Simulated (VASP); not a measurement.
Runs of VASP 6.6.1 on MnS. The structure is cubic, space group F-43m (No. 216). Conventional cell: a = 5.600 Å, b = 5.600 Å, c = 5.600 Å, α = 90.00°, β = 90.00°, γ = 90.00°. Within 3.2 Å of Mn (site symmetry -43m) lie 4 S at 2.42 Å. Within 3.2 Å of S (site symmetry -43m) lie 4 Mn at 2.42 Å. 

| k mesh | gap on the mesh (eV) | pressure (GPa) | moment (μB) |
| --- | --- | --- | --- |
| 2 × 2 × 2 | none | (b) | 4.27 |
| 4 × 4 × 4 | none | -6.1 | 4.74 |
| 9 × 9 × 9 | none | -6.5 | (a) |
| 6 × 6 × 6 | none | -6.5 | 4.71 |
| 3 × 3 × 3 | none | -5.6 | 4.79 |

Alike in all rows: task single point; level LDA; potentials or basis VASP PAW LDA potentials, release 64 (Mn_pv, S); spin collinear, ferromagnetic start; cell as given; cutoff (eV) 500; smearing methfessel-paxton 0.1 eV.

**Question.** Fill in the values left out.

**Answer.** (a) 4.70; (b) -10.2.

Caveats: some runs use coarse meshes; a cell with one magnetic atom can't hold antiferromagnetic order, which such compounds often take; semilocal functionals often make such compounds metallic where correlation or magnetic order opens a gap, which also shifts bond lengths; the cell stands under tension (at least some runs).

A gap of «none» marks levels without a gap at the run's occupations.

Timing: 5 timed runs behind this (LDA single point; inputs of 2 atoms) took 13 to 61 s of wall time each (median 21 s), on one MPI rank of various AMD EPYC and Intel Xeon processors. Launch command: `mpirun -np 1 vasp_std > vasp.out`. The hosts were shared with other jobs.
